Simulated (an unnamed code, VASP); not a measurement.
**ZrO2: VASP beside the unnamed code**

```
Zr O
1.0
    -0.06858    2.54248    2.54248
     2.54248   -0.06858    2.54248
     2.54248    2.54248   -0.06858
Zr O
1 2
Direct
  0.00000 0.00000 0.00000
  0.25178 0.25178 0.25178
  0.74822 0.74822 0.74822
```

Alike in both runs: functional PBEsol; k mesh 8 × 8 × 8; occupations gaussian, width 0.05 eV; no spin polarisation.

The unnamed code relaxed the structure, and its values are those at the end. VASP's run is a single point on that final structure, the one shown.

|  | VASP | unnamed code |
| --- | --- | --- |
| version | VASP 6.6.1 | unnamed code |
| potentials or method | VASP PAW PBE potentials, release 64 (Zr_sv, O), cutoff 600 eV | scalar-relativistic, plane waves, PAW |
| valence electrons in the cell | 24 | 24 |

|  | VASP | unnamed code | unnamed code less VASP |
| --- | --- | --- | --- |
| gap on the k mesh at the Fermi level (eV) | 3.20 | 3.20 | +0.005 |
| least direct gap on the mesh (eV) | 3.59 | 3.59 | +0.003 |
| pressure (GPa) | -11.5 | -11.7 | -0.16 |

VASP's potentials were made for PBE, not for PBEsol. With one functional, cell and mesh, what is left measures potentials, basis and numerics. The unnamed code's warnings: stress scf threshold loose.

Cost of the runs:

|  | VASP | unnamed code |
| --- | --- | --- |
| wall time | not given | 16 s |
| run on | 1 core | 1 thread |
| processor | Intel Xeon 6975P-C (Granite Rapids) | Arm Neoverse N1 |
| launch command | `mpirun -np 1 vasp_std > vasp.out` | `dft run input.yaml --threads 1 --pin off --max-ram 2048MiB --backend cpu --events-out ev --progress --plain --runs-dir out` |

Each run was timed once on a host shared with other jobs, which can slow it. The unnamed code's time covers its whole relaxation, of 3 steps. The unnamed code was a development build. These times show the scale of the cost.
